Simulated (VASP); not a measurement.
Set up this calculation in VASP 6.6.1, as the native input.

```
Task                   : single point
Functional             : PBE
Potentials or basis    : VASP PAW PBE potentials, release 64 (Mn_pv, Cu)
Cutoff                 : 520 eV
k mesh                 : 12 × 12 × 12
Occupations            : gaussian, width 0.1 eV
Spin                   : no spin polarisation
Dipole correction      : no
Further INCAR settings : ALGO = Normal; EDIFF = 1e-07; NBANDS = 33
```

The structure of Mn3Cu lies in POSCAR:

```
Mn3Cu
1.0
    0.0000000000      2.8076905552      2.8076905552
    2.8076905552      0.0000000000      2.8076905552
    2.8076905552      2.8076905552      0.0000000000
Mn Cu
3 1
Direct
    0.2500000000      0.2500000000      0.2500000000
    0.7500000000      0.7500000000      0.7500000000
    0.5000000000      0.5000000000      0.5000000000
    0.0000000000      0.0000000000      0.0000000000
```

The input as run:

INCAR

```
PREC = Accurate ; ENCUT = 520
EDIFF = 1E-7 ; ISMEAR = 0
SIGMA = 0.1 ; LREAL = F
LASPH = T ; NELM = 100
ALGO = Normal ; ISIF = 2
LWAVE = F ; LCHARG = F
GGA = PE ; NBANDS = 33
```

KPOINTS

```
Automatic mesh
0
Gamma
  12 12 12
```

Potentials or basis: VASP PAW PBE potentials, release 64 (Mn_pv, Cu).

Launch:

```console
$ cat potpaw_PBE.64/Mn_pv/POTCAR potpaw_PBE.64/Cu/POTCAR > POTCAR
$ mpirun -np 1 vasp_std > vasp.out
```

Results of the run:

```json
{
  "Pressure": "0.1 GPa",
  "Band gap on the k mesh": "zero (bands 25 and 26 overlap by 0.77 eV)"
}
```

Caveat: the run has no spin polarisation.

Run time: 91 s on 1 thread of AMD EPYC 9R45 96-Core Processor (Zen 5) (shared host), peak memory 0.2 GiB.
